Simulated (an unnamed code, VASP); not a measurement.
**Two plane-wave programs on MgCd3Te4**

```xyz
8
Lattice="4.6606 0.0000 0.0000 -2.3303 4.0362 0.0000 0.0000 0.0000 15.2377" Properties=species:S:1:pos:R:3 pbc="T T T"
Mg    0.0000    2.6908    7.5774
Cd    0.0000    2.6908   15.2215
Cd    2.3303    1.3454    3.8302
Cd    2.3303    1.3454   11.3849
Te    0.0000    2.6908    2.8543
Te    0.0000    2.6908   10.4059
Te    2.3303    1.3454    6.6995
Te    2.3303    1.3454   14.2528
```

Alike in both runs: task single point; functional r2SCAN; k mesh 6 × 6 × 2; occupations gaussian, width 0.02 eV; no spin polarisation.

|  | VASP | unnamed code |
| --- | --- | --- |
| version | VASP 6.6.1 | unnamed code |
| potentials or method | VASP PAW PBE potentials, release 64 (Mg, Cd, Te) | scalar-relativistic, plane waves, PAW |
| plane-wave cutoff (eV) | 520 | 500 |
| valence electrons in the cell | 62 | 134 |

|  | VASP | unnamed code | unnamed code less VASP |
| --- | --- | --- | --- |
| gap on the k mesh at the Fermi level (eV) | 1.41 | 1.42 | +0.010 |
| least direct gap on the mesh (eV) | 1.41 | 1.42 | +0.010 |
| pressure (GPa) | -0.9 | -1.0 | -0.04 |
| rms of the force components (eV/Å) | 0.004 | 0.009 | +0.0053 |

VASP's potentials were made for PBE, not for r2SCAN. Atom by atom the forces differ by 0.006 eV/Å (rms over components). VASP's potentials hold 62 valence electrons a cell and the unnamed code's 134, so a difference there can come from the potentials and not from the codes.

Spin-orbit coupling is off throughout.

Run times:

|  | VASP | unnamed code |
| --- | --- | --- |
| wall time | not given | 82 s |
| run on | 1 core | 4 threads |
| processor | Intel Xeon Platinum 8488C (Sapphire Rapids) | Intel Xeon Platinum 8488C (Sapphire Rapids) |
| launch command | `mpirun -np 1 vasp_std > vasp.out` | `dft run input.yaml --threads 4 --pin off --max-ram 8192MiB --backend cpu --events-out ev --progress --plain --runs-dir out` |

Each run was timed once on a host shared with other jobs, which can slow it. A run may also have computed things that aren't shown. The unnamed code was a development build. These times show the scale of the cost.
